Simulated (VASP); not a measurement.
The system is TeRh.

```
Te Rh
1.0
     3.99000    0.00000    0.00000
    -1.99500    3.45544    0.00000
     0.00000    0.00000    5.66000
Te Rh
2 2
Direct
  0.33333 0.66667 0.25000
  0.66667 0.33333 0.75000
  0.00000 0.00000 0.00000
  0.00000 0.00000 0.50000
```

```yaml
Program: VASP 6.6.1
Task: relaxation of cell and atoms
Functional: LDA
Potentials_or_basis: VASP PAW LDA potentials, release 64 (Te, Rh_pv)
Cutoff: 600 eV
k_mesh: 12 × 12 × 8
Occupations: gaussian, width 0.1 eV
Spin: no spin polarisation
```

At the start: pressure -3.1 GPa; volume 19.51 Å³/atom.

Q: Where does the relaxation end?

A: Over 10 steps the energy falls by 5.1 meV/atom and the volume is 19.11 Å³/atom (-2.0 %); space group P6_3/mmc (No. 194, to 0.1 Å) before and after.

The path:
| step | energy change (eV) | largest force (eV/Å) | pressure (GPa) | volume (Å³) |
| --- | --- | --- | --- | --- |
| 1 | 0.0000 | 0.0000 | -3.13 | 78.04 |
| 2 | 0.0266 | 0.0000 | 5.90 | 73.81 |
| 3 | -0.0182 | 0.0000 | 0.22 | 76.35 |
| 4 | -0.0182 | 0.0000 | 0.05 | 76.39 |
| 5 | -0.0200 | 0.0000 | -0.04 | 76.45 |
| 6 | -0.0202 | 0.0000 | -0.11 | 76.49 |
| 7 | -0.0202 | 0.0000 | -0.08 | 76.48 |
| 8 | -0.0202 | 0.0000 | -0.08 | 76.48 |
| 9 | -0.0202 | 0.0000 | 0.11 | 76.37 |
| 10 | -0.0202 | 0.0000 | 0.01 | 76.44 |

Final structure:
```cif
data_structure
_symmetry_space_group_name_H-M 'P 1'
_symmetry_Int_Tables_number 1
_cell_length_a 3.9815
_cell_length_b 3.9815
_cell_length_c 5.5681
_cell_angle_alpha 90.000
_cell_angle_beta 90.000
_cell_angle_gamma 120.000
_cell_volume 76.44
loop_
_atom_site_label
_atom_site_type_symbol
_atom_site_fract_x
_atom_site_fract_y
_atom_site_fract_z
_atom_site_occupancy
Te1 Te 0.33333 0.66667 0.25000 1
Te2 Te 0.66667 0.33333 0.75000 1
Rh1 Rh 0.00000 0.00000 0.00000 1
Rh2 Rh 0.00000 0.00000 0.50000 1
```

The LDA cell relaxation behind this (4 atoms in its input) took 7.7 min of wall time on one MPI rank of Intel Xeon 6975P-C (Granite Rapids). The command was `mpirun -np 1 vasp_std > vasp.out`. The host was shared with other jobs.
